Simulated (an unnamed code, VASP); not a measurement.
This is a calculation of Pb for VASP 6.6.1.

File POSCAR:

```
Pb
1.0
    0.0000000000      2.5075897876      2.5075897876
    2.5075897876      0.0000000000      2.5075897876
    2.5075897876      2.5075897876      0.0000000000
Pb
1
Direct
    0.0000000000      0.0000000000      0.0000000000
```

INCAR.step1

```
SYSTEM = Pb
PREC = Accurate
ENCUT = 520
EDIFF = 1E-5
ISMEAR = -1
SIGMA = 0.05
LREAL = .FALSE.
LASPH = .TRUE.
NELM = 60
ALGO = Normal
ISIF = 2
LWAVE = .TRUE.
LCHARG = .FALSE.
GGA = PE
NBANDS = 13
```

File INCAR.step2:

```
SYSTEM = Pb
PREC = Accurate
ENCUT = 520
EDIFF = 1E-7
ISMEAR = -1
SIGMA = 0.05
LREAL = .FALSE.
LASPH = .TRUE.
NELM = 60
ALGO = Normal
ISIF = 2
LWAVE = .FALSE.
LCHARG = .FALSE.
GGA = PS
LHFCALC = .TRUE.
AEXX = 0.25
HFSCREEN = 0.207
PRECFOCK = Normal
ISTART = 1
NBANDS = 13
```

The input KPOINTS:

```
regular mesh
0
G
  5 5 5
  0 0 0
```

Potentials or basis: VASP PAW PBE potentials, release 64 (Pb_d).

Launch:

```console
$ cat potpaw_PBE.64/Pb_d/POTCAR > POTCAR
$ cp INCAR.step1 INCAR
$ mpirun -np 1 vasp_std > vasp.out
$ cp INCAR.step2 INCAR
$ mpirun -np 1 vasp_std > vasp.out
```

Task: Set up the same calculation for the unnamed code. Potentials there: unnamed-code PAW.

Result: As run (the cutoff follows the program's own potentials):

File input.yaml:

```yaml
crystal:
  lattice:
    - [0.0, 2.5075897876, 2.5075897876]
    - [2.5075897876, 0.0, 2.5075897876]
    - [2.5075897876, 2.5075897876, 0.0]
  atoms:
    - { symbol: Pb, position: [0.0, 0.0, 0.0] }
hamiltonian:
  xc:
    exchange: hjs_pbesol
    correlation: pbesol
    exx: { coeff: 0.25, omega: 0.207 }
  pseudopotentials: { kind: paw }
kpoints:
  mp_grid: { grid: [5, 5, 5] }
scf:
  occupations: { method: fermi_dirac, width: 0.05 }
output:
  forces: true
  stress: true
  eigenvalues: true
```

Potentials or basis: unnamed-code PAW.

Launch:

```console
$ dft run input.yaml --threads 2 --pin off --max-ram 5632MiB --backend cpu --events-out ev --progress --plain --runs-dir out
```

Both were run:

|  | VASP | unnamed code | unnamed code less VASP |
| --- | --- | --- | --- |
| gap on the k mesh at the Fermi level (eV) | none | none | - |
| pressure (GPa) | -3.1 | -3.0 | +0.05 |

VASP's potentials were made for PBE, not for PBEsol-based screened hybrid. A gap of «none» marks a metal or a gap that the smearing closes.

The k mesh is coarse, so the values compare programs but aren't converged. Spin-orbit coupling is off throughout.

Run times:

- unnamed code: 7.4 s of wall time on 2 threads of an Arm Neoverse V1, started by `dft run input.yaml --threads 2 --pin off --max-ram 5632MiB --backend cpu --events-out ev --progress --plain --runs-dir out`.

Each time is that of a single run on a shared host, so it is rough. A time includes anything else that the run computed. The unnamed code was a development build.
